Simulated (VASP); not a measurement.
# AcP (Fm-3m) in VASP: a series of runs

Runs on AcP. Level: PBEsol. Tasks: single point.

Program: VASP 6.6.1. These are calculated values, not measurements. Logs are shortened: lines on timing, memory, paths and dates and some standing lists are left out, and cuts for length are marked.

## 1. The cell of the first run

It takes space group Fm-3m (No. 225, cubic). The conventional cell has a = 6.246 Å, b = 6.246 Å, c = 6.246 Å, α = 90.00°, β = 90.00°, γ = 90.00°. Ac (site symmetry m-3m) has 6 P at 3.12 Å within 4.1 Å. P (site symmetry m-3m) has 6 Ac at 3.12 Å within 4.1 Å.

## 2. Single point, PBEsol (30.46 Å³/atom)

The input, INCAR:

```
PREC     = Accurate       # precision mode
ENCUT    = 500            # plane-wave cutoff, eV
EDIFF    = 1E-6           # SCF threshold, eV
ISMEAR   = 0              # smearing method
SIGMA    = 0.05           # smearing width, eV
LREAL    = F              # projectors in reciprocal space
LASPH    = T              # aspherical terms in the spheres
NELM     = 200            # most SCF steps
ALGO     = Normal         # electronic algorithm
ISIF     = 2              # what is computed and relaxed
LWAVE    = F              # write WAVECAR
LCHARG   = F              # write CHGCAR
GGA      = PS             # functional
NBANDS   = 15             # bands
GGA_COMPAT= F            
LMAXMIX  = 6              # l up to which the mixer works
```

The input, KPOINTS:

```
Automatic mesh
0
Gamma
  6 6 6
```

The input, POSCAR:

```
AcP
1.0
    0.0000000000      3.1230968621      3.1230968621
    3.1230968621      0.0000000000      3.1230968621
    3.1230968621      3.1230968621      0.0000000000
Ac P
1 1
Direct
    0.5000000000      0.5000000000      0.5000000000
    0.0000000000      0.0000000000      0.0000000000
```

Potentials or basis: VASP PAW PBE potentials, release 64 (Ac, P).

Launch:

```console
$ cat potpaw_PBE.64/Ac/POTCAR potpaw_PBE.64/P/POTCAR > POTCAR
$ mpirun -np 1 vasp_std > vasp.out
```

OUTCAR:

```text
PREC = Accurate
   ENCUT = 500
   EDIFF = 1E-6
   ISMEAR = 0
   LREAL = F
   LASPH = T
   NELM = 200
   ISIF = 2
   GGA = PS

 ion  position               nearest neighbor table
   1  0.500  0.500  0.500-   2 3.12   2 3.12   2 3.12   2 3.12   2 3.12   2 3.12
   2  0.000  0.000  0.000-   1 3.12   1 3.12   1 3.12   1 3.12   1 3.12   1 3.12

  LATTYP: Found a face centered cubic cell.
 ALAT       =     6.2461937242

  Lattice vectors:

 A1 = (   0.0000000000,   3.1230968621,   3.1230968621)
 A2 = (   3.1230968621,   0.0000000000,   3.1230968621)
 A3 = (   3.1230968621,   3.1230968621,   0.0000000000)

Analysis of symmetry for initial positions (statically):
=====================================================================
 Subroutine PRICEL returns:
 Original cell was already a primitive cell.

 Routine SETGRP: Setting up the symmetry group for a
 face centered cubic supercell.

 Subroutine GETGRP returns: Found 48 space group operations
 (whereof 48 operations were pure point group operations)
 out of a pool of 48 trial point group operations.

The static configuration has the point symmetry O_h .

Analysis of symmetry for dynamics (positions and initial velocities):
=====================================================================
 Subroutine PRICEL returns:
 Original cell was already a primitive cell.

 Routine SETGRP: Setting up the symmetry group for a
 face centered cubic supercell.

 Subroutine GETGRP returns: Found 48 space group operations
 (whereof 48 operations were pure point group operations)
 out of a pool of 48 trial point group operations.

The dynamic configuration has the point symmetry O_h .

 Subroutine INISYM returns: Found 48 space group operations
 (whereof 48 operations are pure point group operations),
 and found     1 'primitive' translations

----------------------------------------------------------------------------------------

                                     Primitive cell

  volume of cell :      60.9237

  direct lattice vectors                    reciprocal lattice vectors
     0.000000000  3.123096862  3.123096862    -0.160097500  0.160097500  0.160097500
     3.123096862  0.000000000  3.123096862     0.160097500 -0.160097500  0.160097500
     3.123096862  3.123096862  0.000000000     0.160097500  0.160097500 -0.160097500

  length of vectors
     4.416725939  4.416725939  4.416725939     0.277297004  0.277297004  0.277297004

  position of ions in fractional coordinates (direct lattice)
     0.500000000  0.500000000  0.500000000
     0.000000000  0.000000000  0.000000000

  ion indices of the primitive-cell ions
   primitive index   ion index
                 1           1
                 2           2

----------------------------------------------------------------------------------------

 KPOINTS: Automatic mesh

Automatic generation of k-mesh.
 Grid dimensions read from file:
 generate k-points for:    6    6    6

 Generating k-lattice:

  Cartesian coordinates                     Fractional coordinates (reciprocal lattice)
    -0.026682917  0.026682917  0.026682917     0.166666667  0.000000000  0.000000000
     0.026682917 -0.026682917  0.026682917     0.000000000  0.166666667  0.000000000
     0.026682917  0.026682917 -0.026682917     0.000000000  0.000000000  0.166666667

  Length of vectors
     0.046216167  0.046216167  0.046216167

  Shift w.r.t. Gamma in fractional coordinates (k-lattice)
     0.000000000  0.000000000  0.000000000

 Subroutine IBZKPT returns following result:
 ===========================================

 Found     16 irreducible k-points:

 Following reciprocal coordinates:
            Coordinates               Weight
  0.000000  0.000000  0.000000      1.000000
  0.166667  0.000000  0.000000      8.000000
  0.333333  0.000000  0.000000      8.000000
  0.500000  0.000000  0.000000      4.000000
  0.166667  0.166667  0.000000      6.000000
  0.333333  0.166667  0.000000     24.000000
[... 8 lines left out ...]
 -0.333333  0.333333  0.166667     24.000000
 -0.333333  0.500000  0.166667     12.000000
   k-points           NKPTS =     16   k-points in BZ     NKDIM =     16   number of bands    NBANDS=     15
   number of dos      NEDOS =    301   number of ions     NIONS =      2
   total plane-waves  NPLWV =  32768
   dimension x,y,z NGX =    32 NGY =   32 NGZ =   32
   dimension x,y,z NGXF=    64 NGYF=   64 NGZF=   64
   ions per type =               1   1
   NGX,Y,Z   is equivalent  to a cutoff of  12.04, 12.04, 12.04 a.u.
   NGXF,Y,Z  is equivalent  to a cutoff of  24.09, 24.09, 24.09 a.u.
 SYSTEM =  unknown system
   PREC   = accura    normal or accurate (medium, high low for compatibility)
   ISTART =      0    job   : 0-new  1-cont  2-samecut
   ICHARG =      2    charge: 1-file 2-atom 10-const
   ISPIN  =      1    spin polarized calculation?
   LNONCOLLINEAR =      F non collinear calculations
   LSORBIT =      F    spin-orbit coupling
   LASPH  =      T    aspherical Exc in radial PAW
   ENCUT  =  500.0 eV  36.75 Ry    6.06 a.u.   8.05  8.05  8.05*2*pi/ulx,y,z
   NELM   =    200;   NELMIN=  2; NELMDL= -5     # of ELM steps
   EDIFF  = 0.1E-05   stopping-criterion for ELM
   LREAL  =      F    real-space projection
   EDIFFG = 0.1E-04   stopping-criterion for IOM
   NSW    =      0    number of steps for IOM
   IBRION =     -1    ionic relax: 0-MD 1-quasi-New 2-CG
   NFREE  =      0    steps in history (QN), initial steepest desc. (CG)
   ISIF   =      2    stress and relaxation
   ISYM   =      2    0-nonsym 1-usesym 2-fastsym
   POTIM  = 0.5000    time-step for ionic-motion
   TEBEG  =    0.0;   TEEND  =   0.0 temperature during run
   PSTRESS=    0.0 pullay stress
   NELECT =      16.0000    total number of electrons
   NUPDOWN=      -1.0000    fix difference up-down
   EMIN   =  10.00;   EMAX   =-10.00  energy-range for DOS
   EFERMI =   0.00;   METHOD = LEGACY
   ISMEAR =     0;   SIGMA  =   0.05  broadening in eV -4-tet -1-fermi 0-gaus
   EFERMI_NEDOS =   21; number of points for ismear=-14 and -15
   IALGO  =     38    algorithm
   IMIX   =      4    mixing-type and parameters
     AMIX     =   0.40;   BMIX     =  1.00
     AMIX_MAG =   1.60;   BMIX_MAG =  1.00
  volume/ion in A,a.u.               =      30.46       205.57
  Fermi-wavevector in a.u.,A,eV,Ry     =   1.048382  1.981154 14.954216  1.099104
  Thomas-Fermi vector in A             =   2.183301
   LORBIT       =      0    0 simple, 1 ext, 2 COOP (PROOUT), +10 PAW based schemes
   GGA     = PS    functional components
   LHFCALC =     F    Hartree Fock is set to
   AEXX    =    0.0000 exact exchange contribution
   IVDW    =     0    specifies the selected vdW correction
   LEPSILON=     F    determine dielectric tensor
   LRPA    =     F    only Hartree local field effects (RPA)
 non-spin polarized calculation
 Gauss-broadening in eV      SIGMA  =   0.05
  energy-cutoff  :      500.00
  volume of cell :       60.92
 maximum number of plane-waves:      1572
   NGX = 17   NGY = 17   NGZ = 17

 number of electron      15.9999999 magnetization

 Free energy of the ion-electron system (eV)
  ---------------------------------------------------
  ext. energy  EPLUGINS =         0.00000000
  ---------------------------------------------------
  free energy    TOTEN  =       -13.15918270 eV

  energy without entropy =      -13.15852137  energy(sigma->0) =      -13.15885203

 E-fermi :   5.2637     XC(G=0):  -9.7804

 val. band max:        5.2310804519   @ k =   0.5000   0.5000   0.0000
 cond. band min:       5.2903655126   @ k =   0.0000   0.0000   0.0000
 fundamental gap:      0.0592850607
 Fermi energy:         5.2637343792

 k-point     1 :       0.0000    0.0000    0.0000
  band No.  band energies     occupation
      1     -28.8954      2.00000
      2      -8.4719      2.00000
      3      -8.4719      2.00000
      4      -8.4719      2.00000
      5      -3.9077      2.00000
      6       5.2904      0.45130
      7       5.2904      0.45130
      8       5.2904      0.45130
      9       7.2209      0.00000
     10       7.2209      0.00000
     11       7.2209      0.00000
     12       8.1806      0.00000
     13       8.3170      0.00000
     14       8.3170      0.00000
     15       9.6625      0.00000

 k-point     2 :       0.1667    0.0000    0.0000
  band No.  band energies     occupation
      1     -28.8885      2.00000
      2      -8.7252      2.00000
      3      -8.4874      2.00000
      4      -8.4874      2.00000
      5      -3.4858      2.00000
      6       4.1292      2.00000
      7       4.6922      2.00000
      8       4.6922      2.00000
      9       7.2472      0.00000
     10       7.6551      0.00000
     11       7.6551      0.00000
     12       9.2922      0.00000
     13       9.2922      0.00000
     14       9.5206      0.00000
     15      10.4977      0.00000

 k-point     3 :       0.3333    0.0000    0.0000
  band No.  band energies     occupation
      1     -28.8746      2.00000
      2      -9.1486      2.00000
      3      -8.5180      2.00000
      4      -8.5180      2.00000
      5      -2.6630      2.00000
      6       2.6791      2.00000
      7       3.9483      2.00000
      8       3.9483      2.00000
      9       7.7745      0.00000
     10       8.7790      0.00000
     11       8.7790      0.00000
     12      10.9275      0.00000
     13      10.9275      0.00000
     14      11.2772      0.00000
     15      11.6430      0.00000

 k-point     4 :       0.5000    0.0000    0.0000
  band No.  band energies     occupation
      1     -28.8676      2.00000
      2      -9.3322      2.00000
      3      -8.5331      2.00000
      4      -8.5331      2.00000
      5      -2.2261      2.00000
      6       2.0545      2.00000
      7       3.6699      2.00000
      8       3.6699      2.00000
      9       8.6913      0.00000
     10      10.1831      0.00000
     11      10.2373      0.00000
     12      10.2373      0.00000
     13      10.3739      0.00000
     14      10.3739      0.00000
     15      11.6299      0.00000
[... 163 lines left out ...]
 k-point    14 :       0.5000    0.3333    0.1667
  band No.  band energies     occupation
      1     -28.8655      2.00000
      2      -9.0709      2.00000
      3      -8.7415      2.00000
      4      -8.6101      2.00000
      5      -2.8689      2.00000
      6       3.1249      2.00000
      7       4.1149      2.00000
      8       4.5415      2.00000
      9       6.9967      0.00000
     10       9.4722      0.00000
     11       9.7808      0.00000
     12       9.9254      0.00000
     13      10.9085      0.00000
     14      11.3794      0.00000
     15      11.8569      0.00000

 k-point    15 :      -0.3333    0.3333    0.1667
  band No.  band energies     occupation
      1     -28.8609      2.00000
      2      -9.0796      2.00000
      3      -8.8137      2.00000
      4      -8.6619      2.00000
      5      -2.8174      2.00000
      6       3.1356      2.00000
      7       4.2390      2.00000
      8       4.3278      2.00000
      9       7.9901      0.00000
     10       8.1201      0.00000
     11      10.5620      0.00000
     12      10.6131      0.00000
     13      10.9311      0.00000
     14      11.2171      0.00000
     15      12.0028      0.00000

 k-point    16 :      -0.3333    0.5000    0.1667
  band No.  band energies     occupation
      1     -28.8587      2.00000
      2      -8.9913      2.00000
      3      -8.8085      2.00000
      4      -8.7772      2.00000
      5      -3.1177      2.00000
      6       3.8591      2.00000
      7       4.5486      2.00000
      8       4.5514      2.00000
      9       6.8002      0.00000
     10       9.1382      0.00000
     11       9.9754      0.00000
     12      10.7970      0.00000
     13      11.1446      0.00000
     14      11.3869      0.00000
     15      11.7386      0.00000

------------------------ aborting loop because EDIFF is reached ----------------------------------------

  FORCE on cell =-STRESS in cart. coord.  units (eV):
  Direction    XX          YY          ZZ          XY          YZ          ZX
  --------------------------------------------------------------------------------------
  -------------------------------------------------------------------------------------
  Total       -0.2847892     -0.2847892     -0.2847892     -0.0000000      0.0000000      0.0000000
  in kB       -7.4894135     -7.4894135     -7.4894135     -0.0000000      0.0000000      0.0000000
  external PRESSURE =      -7.4894135 kB  Pullay stress =       0.0000000 kB

 VOLUME and BASIS-vectors are now :
 -----------------------------------------------------------------------------
  energy-cutoff  :      500.00
  volume of cell :       60.92
      direct lattice vectors                 reciprocal lattice vectors
     0.000000000  3.123096862  3.123096862    -0.160097500  0.160097500  0.160097500
     3.123096862  0.000000000  3.123096862     0.160097500 -0.160097500  0.160097500
     3.123096862  3.123096862  0.000000000     0.160097500  0.160097500 -0.160097500

 POSITION                                       TOTAL-FORCE (eV/Angst)
 -----------------------------------------------------------------------------------
      3.12310      3.12310      3.12310        -0.000000     -0.000000     -0.000000
      0.00000      0.00000      0.00000         0.000000      0.000000      0.000000
 -----------------------------------------------------------------------------------
    total drift:                                0.000000     -0.000000      0.000000

  FREE ENERGIE OF THE ION-ELECTRON SYSTEM (eV)
  ---------------------------------------------------
  free  energy   TOTEN  =       -13.1591826976 eV

  energy  without entropy=      -13.1585213669  energy(sigma->0) =      -13.15885203
```

Wall time 11 s (1 thread of Intel Xeon Platinum 8488C (Sapphire Rapids), shared host); peak memory 0.18 GiB.

Results:

```
Free energy            : -13.1592 eV
Pressure               : -0.7 GPa
Band gap on the k mesh : zero (bands 8 and 9 overlap by 0.06 eV)
```

Levels at points of the mesh, in eV from the Fermi level:
| k point | band 5 | band 6 | band 7 | band 8 | band 9 | band 10 | band 11 | band 12 |
| --- | --- | --- | --- | --- | --- | --- | --- | --- |
| (0.00, 0.00, 0.00) | -9.17 | 0.03 | 0.03 | 0.03 | 1.96 | 1.96 | 1.96 | 2.92 |
| (0.50, 0.00, 0.00) | -7.49 | -3.21 | -1.59 | -1.59 | 3.43 | 4.92 | 4.97 | 4.97 |
| (0.50, 0.50, 0.00) | -8.72 | -0.60 | -0.07 | -0.07 | -0.03 | 4.44 | 4.74 | 5.64 |

Caveat: the PAW data sets were made with another functional, which shifts forces and pressure a little; spin-orbit coupling is left out, which moves the levels of the heavy elements.

## 3. Single point, PBEsol (30.14 Å³/atom)

This run uses another cell than the first one, of 30.14 Å³/atom.

The input, INCAR:

```
ALGO = Normal ; EDIFF = 1E-6
ENCUT = 500 ; GGA = PS
GGA_COMPAT = F ; ISIF = 2
ISMEAR = 0 ; LASPH = T
LCHARG = F ; LMAXMIX = 6
LREAL = F ; LWAVE = F
NBANDS = 15 ; NELM = 200
PREC = Accurate ; SIGMA = 0.05
```

The input, KPOINTS:

```
k-points
0
Gamma
  6 6 6
```

The input, POSCAR:

```
AcP
1.0
    0.0000000000      3.1121138070      3.1121138070
    3.1121138070      0.0000000000      3.1121138070
    3.1121138070      3.1121138070      0.0000000000
Ac P
1 1
Direct
    0.5000000000      0.5000000000      0.5000000000
    0.0000000000      0.0000000000      0.0000000000
```

Potentials or basis: VASP PAW PBE potentials, release 64 (Ac, P).

Launch:

```console
$ cat potpaw_PBE.64/Ac/POTCAR potpaw_PBE.64/P/POTCAR > POTCAR
$ mpirun -np 1 vasp_std > vasp.out
```

Wall time 10 s (1 thread of Intel Xeon Platinum 8488C (Sapphire Rapids), shared host); peak memory 0.18 GiB.

It converged, with:

```
Free energy            : -13.1607 eV
Pressure               : 0.0 GPa
Band gap on the k mesh : zero (bands 8 and 9 overlap by 0.08 eV)
```

Levels at points of the mesh, in eV from the Fermi level:
| k point | band 6 | band 7 | band 8 | band 9 | band 10 | band 11 |
| --- | --- | --- | --- | --- | --- | --- |
| (0.00, 0.00, 0.00) | 0.03 | 0.03 | 0.03 | 1.96 | 1.96 | 1.96 |
| (0.50, 0.00, 0.00) | -3.23 | -1.61 | -1.61 | 3.45 | 4.97 | 4.99 |
| (0.50, 0.50, 0.00) | -0.57 | -0.05 | -0.05 | -0.05 | 4.48 | 4.81 |

Caveat: the PAW data sets were made with another functional, which shifts forces and pressure a little; spin-orbit coupling is left out, which moves the levels of the heavy elements.

## 4. Single point, PBEsol (32.07 Å³/atom)

This run uses another cell than the first one, of 32.07 Å³/atom.

The input, INCAR:

```
ALGO = Normal
EDIFF = 1E-6
ENCUT = 500
GGA = PS
GGA_COMPAT = F
ISIF = 2
ISMEAR = 0
LASPH = T
LCHARG = F
LMAXMIX = 6
LREAL = F
LWAVE = F
NBANDS = 15
NELM = 200
PREC = Accurate
SIGMA = 0.05
```

KPOINTS is that of step 3.

The input, POSCAR:

```
AcP
1.0
    0.0000000000      3.1769539435      3.1769539435
    3.1769539435      0.0000000000      3.1769539435
    3.1769539435      3.1769539435      0.0000000000
Ac P
1 1
Direct
    0.5000000000      0.5000000000      0.5000000000
    0.0000000000      0.0000000000      0.0000000000
```

Launch:

```console
$ cat potpaw_PBE.64/Ac/POTCAR potpaw_PBE.64/P/POTCAR > POTCAR
$ mpirun -np 1 vasp_std > vasp.out
```

It took 15 s on 1 thread of Intel Xeon Platinum 8488C (Sapphire Rapids), shared host; peak memory 0.21 GiB.

The run converged. Its results:

| Item | Value |
| --- | --- |
| Free energy | -13.1118 eV |
| Pressure | -3.9 GPa |
| Band gap on the k mesh | 0.03 eV (least direct gap 0.19 eV) |

Levels at points of the mesh, in eV from the valence-band top:
```tsv
k point	band 4	band 5	band 6	band 7	band 8	band 9	band 10	band 11	band 12	band 13
(0.00, 0.00, 0.00)	-13.98	-9.08	0.00	0.00	0.00	1.92	1.92	1.92	2.56	2.94
(0.50, 0.00, 0.00)	-14.03	-7.62	-3.12	-1.53	-1.53	3.32	4.66	4.84	4.84	4.85
(0.50, 0.50, 0.00)	-14.18	-8.64	-0.75	-0.15	-0.15	0.03	4.25	4.37	5.45	5.66
```

Caveat: the cell stands under tension; the PAW data sets were made with another functional, which shifts forces and pressure a little; spin-orbit coupling is left out, which moves the levels of the heavy elements.

(Part 1 of 2 ends here.)

The gap in the log of VASP goes by the Fermi energy; the results here count the filled bands.